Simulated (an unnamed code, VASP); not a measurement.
## Cd5HgTe6 in VASP and in the unnamed code

```xyz
12
Lattice="4.3715 0.0000 0.0000 0.0000 4.3715 0.0000 0.0000 0.0000 18.5468" Properties=species:S:1:pos:R:3 pbc="T T T"
Cd    0.0000    0.0000   15.4557
Cd    0.0000    0.0000    3.0911
Cd    2.1858    2.1858    6.1823
Cd    0.0000    0.0000    9.2734
Cd    2.1858    2.1858   12.3645
Hg    2.1858    2.1858    0.0000
Te    2.1858    0.0000    1.5456
Te    0.0000    2.1858    4.6367
Te    2.1858    0.0000    7.7278
Te    0.0000    2.1858   10.8190
Te    2.1858    0.0000   13.9101
Te    0.0000    2.1858   17.0012
```

Alike in both runs: task relaxation of cell and atoms; functional PBE; k mesh 4 × 4 × 1; occupations gaussian, width 0.1 eV; no spin polarisation.

|  | VASP | unnamed code |
| --- | --- | --- |
| version | VASP 6.6.1 | unnamed code |
| potentials or method | VASP PAW PBE potentials, release 64 (Cd, Hg, Te), cutoff 600 eV | scalar-relativistic, plane waves, PAW |
| valence electrons in the cell | 108 | 216 |

|  | VASP | unnamed code | unnamed code less VASP |
| --- | --- | --- | --- |
| gap on the k mesh at the Fermi level, each at its own relaxed structure (eV) | 0.29 | 0.27 | -0.012 |
| relaxed volume (Å³/atom) | 36.39 | 36.39 | +0.002 |
| relaxed cell length with the largest relative difference (Å) | 19.855 | 19.657 | -0.1972 |

VASP's potentials hold 108 valence electrons a cell and the unnamed code's 216, so a difference there can come from the potentials and not from the codes.

Spin-orbit coupling is off throughout. Noted on VASP's run: the volume moved by over 15 %.

Cost of the runs:

|  | VASP | unnamed code |
| --- | --- | --- |
| wall time | not given | 114 s |
| run on | 1 core | 1 thread |
| processor | Intel Xeon 6975P-C (Granite Rapids) | Intel Xeon Platinum 8375C (Ice Lake) |
| launch command | `mpirun -np 1 vasp_std > vasp.out` | `dft run input.yaml --threads 1 --pin off --max-ram 2560MiB --backend cpu --events-out ev --progress --plain --runs-dir out` |

Each run was timed once on a host shared with other jobs, which can slow it. The unnamed code's time covers its whole relaxation, of 5 steps. The unnamed code was a development build. These times show the scale of the cost.
